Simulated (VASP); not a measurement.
# GaN (P6_3mc) in VASP: single point with HSE06

Aim: the single point of GaN with HSE06.

Everything below comes from runs of VASP 6.6.1. Logs are shortened: lines on timing, memory, paths and dates and some standing lists are left out, and cuts for length are marked.

## Step 1: The cell of the first run

Symmetry: P6_3mc, No. 186, hexagonal system. The conventional cell has a = 3.263 Å, b = 3.263 Å, c = 5.313 Å, α = 90.00°, β = 90.00°, γ = 120.00°. Ga (site symmetry 3m) has 4 N at 1.99 to 2.00 Å within 2.6 Å. Within 2.6 Å of N (site symmetry 3m) lie 4 Ga at 1.99 to 2.00 Å.

## Step 2: Single point, HSE06 (strain +2.5%)

Contents of POSCAR:

```
GaN
1.0
    3.2627280962      0.0000000000      0.0000000000
   -1.6313640481      2.8256054170      0.0000000000
    0.0000000000      0.0000000000      5.3132157581
Ga N
2 2
Direct
    0.3333333333      0.6666666667     -0.0009931565
    0.6666666667      0.3333333333      0.4990068435
    0.3333333333      0.6666666667      0.3759931565
    0.6666666667      0.3333333333      0.8759931565
```

Contents of INCAR.step1:

```
SYSTEM = GaN
  ALGO = Normal
  EDIFF = 1E-5
  ENCUT = 520
  GGA = PE
  ISIF = 2
  ISMEAR = 0
  KPAR = 2
  LASPH = .TRUE.
  LCHARG = .FALSE.
  LREAL = .FALSE.
  LWAVE = .TRUE.
  NBANDS = 26
  NELM = 60
  PREC = Accurate
  SIGMA = 0.01
```

Contents of INCAR.step2:

```
SYSTEM = GaN
  ALGO = Normal
  EDIFF = 1E-6
  ENCUT = 520
  GGA = PE
  HFSCREEN = 0.2079
  ISIF = 2
  ISMEAR = 0
  ISTART = 1
  KPAR = 2
  LASPH = .TRUE.
  LCHARG = .FALSE.
  LHFCALC = .TRUE.
  LREAL = .FALSE.
  LWAVE = .FALSE.
  NBANDS = 26
  NELM = 60
  PREC = Accurate
  PRECFOCK = Normal
  SIGMA = 0.01
```

Contents of KPOINTS:

```
k-points
0
G
  6 6 4
  0 0 0
```

Potentials or basis: VASP PAW PBE potentials, release 64 (Ga_d, N).

Command:

```sh
> cat potpaw_PBE.64/Ga_d/POTCAR potpaw_PBE.64/N/POTCAR > POTCAR
> cp INCAR.step1 INCAR
> mpirun -np 2 vasp_std > vasp.out
> cp INCAR.step2 INCAR
> mpirun -np 2 vasp_std > vasp.out
```

OUTCAR:

```text
SYSTEM = GaN
   EDIFF = 1E-6
   ENCUT = 520
   GGA = PE
   HFSCREEN = 0.2079
   ISIF = 2
   ISMEAR = 0
   ISTART = 1
   LASPH = .TRUE.
   LHFCALC = .TRUE.
   LREAL = .FALSE.
   NELM = 60
   PREC = Accurate
   PRECFOCK = Normal

 ion  position               nearest neighbor table
   1  0.333  0.667  0.999-   4 1.99   4 1.99   4 1.99   3 2.00
   2  0.667  0.333  0.499-   3 1.99   3 1.99   3 1.99   4 2.00
   3  0.333  0.667  0.376-   2 1.99   2 1.99   2 1.99   1 2.00
   4  0.667  0.333  0.876-   1 1.99   1 1.99   1 1.99   2 2.00

  LATTYP: Found a hexagonal cell.
 ALAT       =     3.2627280962
 C/A-ratio  =     1.6284580270

  Lattice vectors:

 A1 = (   3.2627280962,   0.0000000000,   0.0000000000)
 A2 = (  -1.6313640481,   2.8256054170,   0.0000000000)
 A3 = (   0.0000000000,   0.0000000000,   5.3132157581)

Analysis of symmetry for initial positions (statically):
=====================================================================
 Subroutine PRICEL returns:
 Original cell was already a primitive cell.

 Routine SETGRP: Setting up the symmetry group for a
 hexagonal supercell.

 Subroutine GETGRP returns: Found 12 space group operations
 (whereof  6 operations were pure point group operations)
 out of a pool of 24 trial point group operations.

The static configuration has the point symmetry C_3v.
 The point group associated with its full space group is C_6v.

Analysis of symmetry for dynamics (positions and initial velocities):
=====================================================================
 Subroutine PRICEL returns:
 Original cell was already a primitive cell.

 Routine SETGRP: Setting up the symmetry group for a
 hexagonal supercell.

 Subroutine GETGRP returns: Found 12 space group operations
 (whereof  6 operations were pure point group operations)
 out of a pool of 24 trial point group operations.

The dynamic configuration has the point symmetry C_3v.
 The point group associated with its full space group is C_6v.

 Subroutine INISYM returns: Found 12 space group operations
 (whereof  6 operations are pure point group operations),
 and found     1 'primitive' translations

----------------------------------------------------------------------------------------

[... 96 lines left out ...]
   IBRION =     -1    ionic relax: 0-MD 1-quasi-New 2-CG
   NFREE  =      0    steps in history (QN), initial steepest desc. (CG)
   ISIF   =      2    stress and relaxation
   ISYM   =      3    0-nonsym 1-usesym 2-fastsym
   POTIM  = 0.5000    time-step for ionic-motion
   TEBEG  =    0.0;   TEEND  =   0.0 temperature during run
   PSTRESS=    0.0 pullay stress
   NELECT =      36.0000    total number of electrons
   NUPDOWN=      -1.0000    fix difference up-down
   EMIN   =  10.00;   EMAX   =-10.00  energy-range for DOS
   EFERMI =   0.00;   METHOD = LEGACY
   ISMEAR =     0;   SIGMA  =   0.01  broadening in eV -4-tet -1-fermi 0-gaus
   EFERMI_NEDOS =   21; number of points for ismear=-14 and -15
   IALGO  =     38    algorithm
   IMIX   =      1    mixing-type and parameters
     AMIX     =   0.40;   BMIX     =  1.00
     AMIX_MAG =   1.60;   BMIX_MAG =  1.00
  volume/ion in A,a.u.               =      12.25        82.64
  Fermi-wavevector in a.u.,A,eV,Ry     =   1.477381  2.791844 29.696801  2.182653
  Thomas-Fermi vector in A             =   2.591792
   LORBIT       =      0    0 simple, 1 ext, 2 COOP (PROOUT), +10 PAW based schemes
   GGA     = PE    functional components
   LHFCALC =     T    Hartree Fock is set to
   PRECFOCK=normal    Normal, Fast or Accurate (Low or Medium for compatibility)
   ENCUT4O =  -1.0   cutoff for four orbital integrals eV
   NKREDX  =     1    reduce k-point grid by
   NKREDY  =     1    reduce k-point grid by
   NKREDZ  =     1    reduce k-point grid by
   AEXX    =    0.2500 exact exchange contribution
   HFSCREEN=    0.2079 screening length (either q_TF or 0.3 A-1)
   HFSCREENC=   0.2079 screening length for correlation (either q_TF or 0.3 A-1)
   ENCUTFOCK=  -1.0 apply spherical cutoff to Coloumb kernel
   IVDW    =     0    specifies the selected vdW correction
   LEPSILON=     F    determine dielectric tensor
   LRPA    =     F    only Hartree local field effects (RPA)
 non-spin polarized calculation
 Gauss-broadening in eV      SIGMA  =   0.01
  energy-cutoff  :      520.00
  volume of cell :       48.98
 maximum number of plane-waves:      1350
  NGX = 20; NGY = 20; NGZ = 30

 number of electron      36.0000003 magnetization

 Free energy of the ion-electron system (eV)
  ---------------------------------------------------
  ext. energy  EPLUGINS =         0.00000000
  ---------------------------------------------------
  free energy    TOTEN  =       -29.37094170 eV

  energy without entropy =      -29.37094170  energy(sigma->0) =      -29.37094170

 E-fermi :   3.8572     XC(G=0):  -9.2791

 val. band max:        3.8030465238   @ k =   0.0000   0.0000   0.0000
 cond. band min:       6.4454175325   @ k =   0.0000   0.0000   0.0000
 fundamental gap:      2.6423710087
 Fermi energy:         3.8572013477

 k-point     1 :       0.0000    0.0000    0.0000
  band No.  band energies     occupation
      1     -13.1058      2.00000
      2     -12.7989      2.00000
      3     -11.7912      2.00000
      4     -11.7770      2.00000
      5     -11.7770      2.00000
      6     -11.7292      2.00000
[... 598 lines left out ...]
     25      18.9805      0.00000
     26      19.0516      0.00000

------------------------ aborting loop because EDIFF is reached ----------------------------------------

  FORCE on cell =-STRESS in cart. coord.  units (eV):
  Direction    XX          YY          ZZ          XY          YZ          ZX
  --------------------------------------------------------------------------------------
  -------------------------------------------------------------------------------------
  Total       -3.8036796     -3.8036796     -3.8824480      0.0000000      0.0000000     -0.0000000
  in kB     -124.4126834   -124.4126834   -126.9890827      0.0000000      0.0000000     -0.0000000
  external PRESSURE =    -125.2714832 kB  Pullay stress =       0.0000000 kB

 VOLUME and BASIS-vectors are now :
 -----------------------------------------------------------------------------
  energy-cutoff  :      520.00
  volume of cell :       48.98
      direct lattice vectors                 reciprocal lattice vectors
     3.262728096  0.000000000  0.000000000     0.306491982  0.176953228  0.000000000
    -1.631364048  2.825605417  0.000000000     0.000000000  0.353906456  0.000000000
     0.000000000  0.000000000  5.313215758     0.000000000  0.000000000  0.188209936

 POSITION                                       TOTAL-FORCE (eV/Angst)
 -----------------------------------------------------------------------------------
     -0.00000      1.88374      5.30794         0.000000     -0.000000     -0.012669
      1.63136      0.94187      2.65133        -0.000000      0.000000     -0.012669
     -0.00000      1.88374      1.99773         0.000000      0.000000      0.012669
      1.63136      0.94187      4.65434         0.000000     -0.000000      0.012669
 -----------------------------------------------------------------------------------
    total drift:                               -0.000003     -0.000001      0.000381

  FREE ENERGIE OF THE ION-ELECTRON SYSTEM (eV)
  ---------------------------------------------------
  free  energy   TOTEN  =       -29.3709416974 eV

  energy  without entropy=      -29.3709416974  energy(sigma->0) =      -29.37094170
```

OUTCAR.step1:

```text
SYSTEM = GaN
   EDIFF = 1E-5
   ENCUT = 520
   GGA = PE
   ISIF = 2
   ISMEAR = 0
[... 834 lines left out ...]
     -0.00000      1.88374      5.30794         0.000000     -0.000000      0.004075
      1.63136      0.94187      2.65133        -0.000000      0.000000      0.004075
     -0.00000      1.88374      1.99773        -0.000000      0.000000     -0.004075
      1.63136      0.94187      4.65434        -0.000000     -0.000000     -0.004075
 -----------------------------------------------------------------------------------
    total drift:                               -0.000001     -0.000001      0.000598

  FREE ENERGIE OF THE ION-ELECTRON SYSTEM (eV)
  ---------------------------------------------------
  free  energy   TOTEN  =       -24.2849004854 eV

  energy  without entropy=      -24.2849004854  energy(sigma->0) =      -24.28490049
```

It took 89 min on 2 MPI ranks of Intel Xeon Platinum 8259CL at 2.50GHz (Skylake/Cascade Lake), shared host; peak memory 0.29 GiB.

Results:

```
Free energy            : -29.3709 eV
Pressure               : -12.5 GPa
Largest force          : 0.013 eV/Å
Band gap on the k mesh : 2.64 eV
```

Forces in eV/Å, atoms in the order of the input:
```
Ga   0.000  0.000 -0.013
Ga   0.000  0.000 -0.013
N    0.000  0.000  0.013
N    0.000  0.000  0.013
```

Levels at points of the mesh, in eV from the valence-band top:
| k point | band 15 | band 16 | band 17 | band 18 | band 19 | band 20 | band 21 | band 22 |
| --- | --- | --- | --- | --- | --- | --- | --- | --- |
| (0.00, 0.00, 0.00) | -1.03 | -0.02 | 0.00 | 0.00 | 2.64 | 5.17 | 10.50 | 11.01 |
| (0.50, 0.00, 0.00) | -4.18 | -2.71 | -2.13 | -0.99 | 6.11 | 6.53 | 7.17 | 9.81 |
| (0.00, 0.00, 0.50) | -0.53 | -0.53 | -0.53 | -0.53 | 5.15 | 5.15 | 9.64 | 9.64 |
| (0.50, 0.00, 0.50) | -1.92 | -1.92 | -1.88 | -1.88 | 5.41 | 5.41 | 8.85 | 8.85 |

Caveat: the cell differs from its parent crystal (strain +2.5%); the cell stands under tension; the PAW data sets were made with another functional, which shifts forces and pressure a little.
